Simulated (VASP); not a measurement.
Wanted: the native input for a VASP 6.6.1 run.

| Property | Result |
| --- | --- |
| Task | relaxation of cell and atoms |
| Functional | PBE |
| Potentials or basis | VASP PAW PBE potentials, release 64 (Pb_d, F) |
| Cutoff | 600 eV |
| k mesh | 7 × 7 × 6 |
| Occupations | fermi-dirac, width 0.02 eV |
| Spin | no spin polarisation |
| Target pressure | 5 GPa |
| Dipole correction | no |
| Further INCAR settings | ALGO = Normal; EDIFF = 1e-07; IBRION = 2; EDIFFG = -0.01; NSW = 50; ISIF = 3 |

The structure of PbF2 lies in POSCAR:

```
PbF2
1.0
    3.7300000000      0.0000000000      0.0000000000
   -1.8650000000      3.2302747561      0.0000000000
    0.0000000000      0.0000000000      4.1030000000
Pb F
1 2
Direct
    0.0000000000      0.0000000000      0.0000000000
    0.3333333333      0.6666666667      0.5000000000
    0.6666666667      0.3333333333      0.5000000000
```

The input as run:

INCAR

```
ALGO     = Normal         # electronic algorithm
EDIFF    = 1E-7           # SCF threshold, eV
EDIFFG   = -0.01          # ionic threshold
ENCUT    = 600            # plane-wave cutoff, eV
GGA      = PE             # functional
GGA_COMPAT= False        
IBRION   = 2              # ionic algorithm
ISIF     = 3              # what is computed and relaxed
ISMEAR   = -1             # smearing method
LASPH    = True           # aspherical terms in the spheres
LCHARG   = False          # write CHGCAR
LREAL    = False          # projectors in reciprocal space
LWAVE    = False          # write WAVECAR
NELM     = 120            # most SCF steps
NELMIN   = 4            
NSW      = 50             # ionic steps
PREC     = Accurate       # precision mode
PSTRESS  = 50.0         
SIGMA    = 0.02           # smearing width, eV
```

KPOINTS

```
k-points
0
Gamma
  7 7 6
```

Potentials or basis: VASP PAW PBE potentials, release 64 (Pb_d, F).

Launch:

```bash
$ cat potpaw_PBE.64/Pb_d/POTCAR potpaw_PBE.64/F/POTCAR > POTCAR
$ mpirun -np 1 vasp_std > vasp.out
```

It gave:

```json
{"Relaxed volume": "14.17 Å³/atom", "Relaxed cell": "a = 4.015 Å, b = 4.015 Å, c = 3.044 Å, α = 90.00°, β = 90.00°, γ = 120.00°", "Space group after relaxing (to 0.1 Å)": "P6/mmm (No. 191)", "Energy change on relaxing (the run minimises the enthalpy)": "-675.7 meV/atom", "Ionic steps": "9", "Pressure after relaxing": "5.0 GPa", "Band gap on the k mesh": "0.80 eV"}
```

Caveat: the cell is relaxed towards a set pressure, so the run minimises the enthalpy, not the energy; a cell axis changed by over 15 % at a fixed basis, so the end point is rough; spin-orbit coupling is left out, which moves the levels of the heavy elements.

Wall time 5.9 min on 1 thread of Intel(R) Xeon(R) Processor (Emerald Rapids), with other jobs on the host, peak memory 0.21 GiB.
